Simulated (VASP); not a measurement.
# Li (Pm-3m) in VASP: further runs

Runs on Li. Level: revPBE. Tasks: single point, relaxation of cell and atoms.

Everything below comes from runs of VASP 6.6.1. Logs are shortened: lines on timing, memory, paths and dates and some standing lists are left out, and cuts for length are marked.

## Step 1: The cell of the first run

It takes space group Pm-3m (No. 221, cubic). Conventional cell: a = 2.776 Å, b = 2.776 Å, c = 2.776 Å, α = 90.00°, β = 90.00°, γ = 90.00°. Within 3.7 Å of Li (site symmetry m-3m) lie 6 Li at 2.78 Å.

This isn't the form of Li at room conditions, which is bcc.

## Step 2: Single point, revPBE

Input file INCAR:

```
SYSTEM = Li
PREC = Accurate
ENCUT = 750
EDIFF = 1E-6
ISMEAR = -1
SIGMA = 0.1
LREAL = .FALSE.
LASPH = .TRUE.
NELM = 120
ALGO = Normal
ISIF = 2
LWAVE = .FALSE.
LCHARG = .FALSE.
GGA = RE
NBANDS = 8
GGA_COMPAT = .FALSE.
```

Input file KPOINTS:

```
regular mesh
0
G
  11 11 11
  0 0 0
```

Input file POSCAR:

```
Li
1.0
    2.7761941709      0.0000000000      0.0000000000
    0.0000000000      2.7761941709      0.0000000000
    0.0000000000      0.0000000000      2.7761941709
Li
1
Direct
    0.0000000000      0.0000000000      0.0000000000
```

Potentials or basis: VASP PAW PBE potentials, release 64 (Li_sv).

Run with:

```bash
$ cat potpaw_PBE.64/Li_sv/POTCAR > POTCAR
$ mpirun -np 1 vasp_std > vasp.out
```

OUTCAR:

```text
SYSTEM = Li
   PREC = Accurate
   ENCUT = 750
   EDIFF = 1E-6
   ISMEAR = -1
   LREAL = .FALSE.
   LASPH = .TRUE.
   NELM = 120
   ISIF = 2
   GGA = RE

 ion  position               nearest neighbor table
   1  0.000  0.000  0.000-

  LATTYP: Found a simple cubic cell.
 ALAT       =     2.7761941709

  Lattice vectors:

 A1 = (   2.7761941709,   0.0000000000,   0.0000000000)
 A2 = (   0.0000000000,   2.7761941709,   0.0000000000)
 A3 = (   0.0000000000,   0.0000000000,   2.7761941709)

Analysis of symmetry for initial positions (statically):
=====================================================================
 Subroutine PRICEL returns:
 Original cell was already a primitive cell.

 Routine SETGRP: Setting up the symmetry group for a
 simple cubic supercell.

 Subroutine GETGRP returns: Found 48 space group operations
 (whereof 48 operations were pure point group operations)
 out of a pool of 48 trial point group operations.

The static configuration has the point symmetry O_h .

Analysis of symmetry for dynamics (positions and initial velocities):
=====================================================================
 Subroutine PRICEL returns:
 Original cell was already a primitive cell.

 Routine SETGRP: Setting up the symmetry group for a
 simple cubic supercell.

 Subroutine GETGRP returns: Found 48 space group operations
 (whereof 48 operations were pure point group operations)
 out of a pool of 48 trial point group operations.

The dynamic configuration has the point symmetry O_h .

 Subroutine INISYM returns: Found 48 space group operations
 (whereof 48 operations are pure point group operations),
 and found     1 'primitive' translations

----------------------------------------------------------------------------------------

                                     Primitive cell

  volume of cell :      21.3968

  direct lattice vectors                    reciprocal lattice vectors
     2.776194171  0.000000000  0.000000000     0.360205353  0.000000000  0.000000000
     0.000000000  2.776194171  0.000000000     0.000000000  0.360205353  0.000000000
     0.000000000  0.000000000  2.776194171     0.000000000  0.000000000  0.360205353

  length of vectors
     2.776194171  2.776194171  2.776194171     0.360205353  0.360205353  0.360205353

  position of ions in fractional coordinates (direct lattice)
     0.000000000  0.000000000  0.000000000

  ion indices of the primitive-cell ions
   primitive index   ion index
[... 70 lines left out ...]
   LASPH  =      T    aspherical Exc in radial PAW
   ENCUT  =  750.0 eV  55.12 Ry    7.42 a.u.   6.20  6.20  6.20*2*pi/ulx,y,z
   NELM   =    120;   NELMIN=  2; NELMDL= -5     # of ELM steps
   EDIFF  = 0.1E-05   stopping-criterion for ELM
   LREAL  =      F    real-space projection
   EDIFFG = 0.1E-04   stopping-criterion for IOM
   NSW    =      0    number of steps for IOM
   IBRION =     -1    ionic relax: 0-MD 1-quasi-New 2-CG
   NFREE  =      0    steps in history (QN), initial steepest desc. (CG)
   ISIF   =      2    stress and relaxation
   ISYM   =      2    0-nonsym 1-usesym 2-fastsym
   POTIM  = 0.5000    time-step for ionic-motion
   TEBEG  =    0.0;   TEEND  =   0.0 temperature during run
   PSTRESS=    0.0 pullay stress
   NELECT =       3.0000    total number of electrons
   NUPDOWN=      -1.0000    fix difference up-down
   EMIN   =  10.00;   EMAX   =-10.00  energy-range for DOS
   EFERMI =   0.00;   METHOD = LEGACY
   ISMEAR =    -1;   SIGMA  =   0.10  broadening in eV -4-tet -1-fermi 0-gaus
   EFERMI_NEDOS =   21; number of points for ismear=-14 and -15
   IALGO  =     38    algorithm
   IMIX   =      4    mixing-type and parameters
     AMIX     =   0.40;   BMIX     =  1.00
     AMIX_MAG =   1.60;   BMIX_MAG =  1.00
  volume/ion in A,a.u.               =      21.40       144.39
  Fermi-wavevector in a.u.,A,eV,Ry     =   0.850483  1.607179  9.841374  0.723321
  Thomas-Fermi vector in A             =   1.966467
   LORBIT       =      0    0 simple, 1 ext, 2 COOP (PROOUT), +10 PAW based schemes
   GGA     = RE    functional components
   LHFCALC =     F    Hartree Fock is set to
   AEXX    =    0.0000 exact exchange contribution
   IVDW    =     0    specifies the selected vdW correction
   LEPSILON=     F    determine dielectric tensor
   LRPA    =     F    only Hartree local field effects (RPA)
 non-spin polarized calculation
  energy-cutoff  :      750.00
  volume of cell :       21.40
 maximum number of plane-waves:      1021
 NGX is ok and might be reduce to    28

 number of electron       3.0000004 magnetization

 Free energy of the ion-electron system (eV)
  ---------------------------------------------------
  ext. energy  EPLUGINS =         0.00000000
  ---------------------------------------------------
  free energy    TOTEN  =        -1.69624381 eV

  energy without entropy =       -1.68258703  energy(sigma->0) =       -1.68941542

 E-fermi :   0.4880     XC(G=0):  -6.8330

 val. band max:        0.4697834118   @ k =   0.2727   0.2727   0.2727
 cond. band min:       0.6795447272   @ k =   0.3636   0.2727   0.1818
 fundamental gap:      0.2097613155
 Fermi energy:         0.4879671303

 k-point     1 :       0.0000    0.0000    0.0000
  band No.  band energies     occupation
      1     -46.4929      2.00000
      2      -2.9393      2.00000
      3      12.2065      0.00000
      4      12.2065      0.00000
      5      12.2065      0.00000
      6      14.4021      0.00000
      7      14.4021      0.00000
      8      20.2939      0.00000
[... 243 lines left out ...]
 k-point    24 :       0.2727    0.0909    0.0909
  band No.  band energies     occupation
      1     -46.4804      2.00000
      2      -1.6009      2.00000
      3       5.9066      0.00000
      4      11.2704      0.00000
      5      13.0609      0.00000
      6      18.3401      0.00000
      7      18.4695      0.00000
      8      21.0231      0.00000

 [... further k-points ...]
[... 5 lines left out ...]
  --------------------------------------------------------------------------------------
  -------------------------------------------------------------------------------------
  Total       -0.0189397     -0.0189397     -0.0189397      0.0000000     -0.0000000     -0.0000000
  in kB       -1.4181919     -1.4181919     -1.4181919      0.0000000     -0.0000000     -0.0000000
  external PRESSURE =      -1.4181919 kB  Pullay stress =       0.0000000 kB

 VOLUME and BASIS-vectors are now :
 -----------------------------------------------------------------------------
  energy-cutoff  :      750.00
  volume of cell :       21.40
      direct lattice vectors                 reciprocal lattice vectors
     2.776194171  0.000000000  0.000000000     0.360205353  0.000000000  0.000000000
     0.000000000  2.776194171  0.000000000     0.000000000  0.360205353  0.000000000
     0.000000000  0.000000000  2.776194171     0.000000000  0.000000000  0.360205353

 POSITION                                       TOTAL-FORCE (eV/Angst)
 -----------------------------------------------------------------------------------
      0.00000      0.00000      0.00000         0.000000      0.000000      0.000000
 -----------------------------------------------------------------------------------
    total drift:                               -0.000000     -0.000000     -0.000000

  FREE ENERGIE OF THE ION-ELECTRON SYSTEM (eV)
  ---------------------------------------------------
  free  energy   TOTEN  =        -1.6962438128 eV

  energy  without entropy=       -1.6825870255  energy(sigma->0) =       -1.68941542
```

It took 7.2 s on 1 thread of Intel Xeon Platinum 8375C at 2.90GHz (Ice Lake), shared host; peak memory 0.15 GiB.

Results:

```
Free energy            : -1.6962 eV
Pressure               : -0.1 GPa
Band gap on the k mesh : zero (an odd number of electrons rules out a gap without spin polarisation)
```

Levels at points of the mesh, in eV from the Fermi level:
| k point | band 1 | band 2 | band 3 | band 4 | band 5 | band 6 | band 7 |
| --- | --- | --- | --- | --- | --- | --- | --- |
| (0.00, 0.00, 0.00) | -46.98 | -3.43 | 11.72 | 11.72 | 11.72 | 13.91 | 13.91 |

Caveat: the PAW data sets were made with another functional, which shifts forces and pressure a little.

## Step 3: Relaxation of cell and atoms, revPBE

This run uses another cell than the first one, of 23.34 Å³/atom.

Input file INCAR:

```
SYSTEM = Li
PREC = Accurate ; ENCUT = 750
EDIFF = 1E-7 ; ISMEAR = -1
SIGMA = 0.1 ; LREAL = .FALSE.
LASPH = .TRUE. ; NELM = 120
ALGO = Normal ; ISIF = 3
LWAVE = .FALSE. ; LCHARG = .FALSE.
GGA = RE ; IBRION = 2
NSW = 80 ; EDIFFG = -0.01
GGA_COMPAT = .FALSE. ; NELMIN = 4
```

Input file KPOINTS:

```
Automatic mesh
0
G
  11 11 11
  0 0 0
```

Input file POSCAR:

```
Li
1.0
    2.8577117226      0.0000000000      0.0000000000
    0.0000000000      2.8577117226      0.0000000000
    0.0000000000      0.0000000000      2.8577117226
Li
1
Direct
    0.0000000000      0.0000000000      0.0000000000
```

Potentials or basis: VASP PAW PBE potentials, release 64 (Li_sv).

Run with:

```bash
$ cat potpaw_PBE.64/Li_sv/POTCAR > POTCAR
$ mpirun -np 1 vasp_std > vasp.out
```

Run time: 17 s. Hardware: 1 thread of Intel Xeon Platinum 8375C at 2.90GHz (Ice Lake), shared host; peak memory 0.15 GiB.

It converged, with:

| Quantity | Value |
| --- | --- |
| Free energy | -1.6975 eV |
| Relaxed volume | 21.22 Å³/atom |
| Relaxed cell | a = 2.769 Å, b = 2.769 Å, c = 2.769 Å, α = 90.00°, β = 90.00°, γ = 90.00° |
| Space group after relaxing (to 0.1 Å) | Pm-3m (No. 221) |
| Energy gained by relaxing | 6.8 meV/atom |
| Ionic steps | 4 |
| Pressure after relaxing | 0.0 GPa |
| Band gap on the k mesh | zero (an odd number of electrons rules out a gap without spin polarisation) |

Step by step:
```tsv
step	energy change (eV)	largest force (eV/Å)	pressure (GPa)	volume (Å³)
1	0.0000	0.0000	-0.98	23.34
2	-0.0026	0.0000	-0.79	22.86
3	-0.0066	0.0000	-0.17	21.56
4	-0.0068	0.0000	0.01	21.22
```

Final structure:
```xyz
1
Lattice="2.7686 0.0000 0.0000 0.0000 2.7686 0.0000 0.0000 0.0000 2.7686" Properties=species:S:1:pos:R:3 pbc="T T T"
Li    0.0000    0.0000    0.0000
```

Levels at points of the mesh, in eV from the Fermi level:
| k point | band 1 | band 2 | band 3 | band 4 | band 5 |
| --- | --- | --- | --- | --- | --- |
| (0.00, 0.00, 0.00) | -46.97 | -3.44 | 11.79 | 11.79 | 11.79 |

Caveat: the PAW data sets were made with another functional, which shifts forces and pressure a little.

The gap in the log of VASP goes by the Fermi energy; the results here count the filled bands.